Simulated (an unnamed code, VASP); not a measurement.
One calculation of In2TeBr4, two programs

```
In Te Br
1.0
     6.11839    0.00000    0.00000
    -3.05920    5.29868    0.00000
     0.00000    0.00000   10.23825
In Te Br
2 1 4
Direct
  0.33333 0.66667 0.00000
  0.66667 0.33333 0.00000
  0.00000 0.00000 0.00000
  0.33333 0.66667 0.75822
  0.66667 0.33333 0.75822
  0.66667 0.33333 0.24178
  0.33333 0.66667 0.24178
```

Alike in both runs: functional PBE; k mesh 3 × 3 × 1; occupations gaussian, width 0.15 eV; no spin polarisation.

The unnamed code relaxed the structure, and its values are those at the end. VASP's run is a single point on that final structure, the one shown.

|  | VASP | unnamed code |
| --- | --- | --- |
| version | VASP 6.6.1 | unnamed code |
| potentials or method | VASP PAW PBE potentials, release 64 (In_d, Te, Br) | scalar-relativistic, plane waves, PAW |
| plane-wave cutoff (eV) | 500 | 420 |
| valence electrons in the cell | 60 | 70 |

```tsv
	VASP	unnamed code	unnamed code less VASP
gap on the k mesh at the Fermi level (eV)	none	none	-
pressure (GPa)	0.3	0.3	+0.01
rms of the force components (eV/Å)	0.003	0.003	-0.0006
```

A gap of «none» marks a metal or a gap that the smearing closes. VASP's potentials hold 60 valence electrons a cell and the unnamed code's 70, so a difference there can come from the potentials and not from the codes.

The k mesh is coarse, so the values compare programs but aren't converged. Neither program's run includes spin-orbit coupling.

Time and hardware:

|  | unnamed code | VASP |
| --- | --- | --- |
| wall time | 150 s | not given |
| run on | 1 thread | 1 core |
| processor | AMD EPYC (Zen 3) | Intel Xeon 8259CL |
| launch command | `dft run input.yaml --threads 1 --pin off --max-ram 2560MiB --backend cpu --events-out ev --progress --plain --runs-dir out` | `mpirun -np 1 vasp_std > vasp.out` |

Each time is that of a single run on a host shared with other jobs, which can slow it. The unnamed code's time covers its whole relaxation, of 15 steps. The unnamed code was a development build. These times show the scale of the cost.
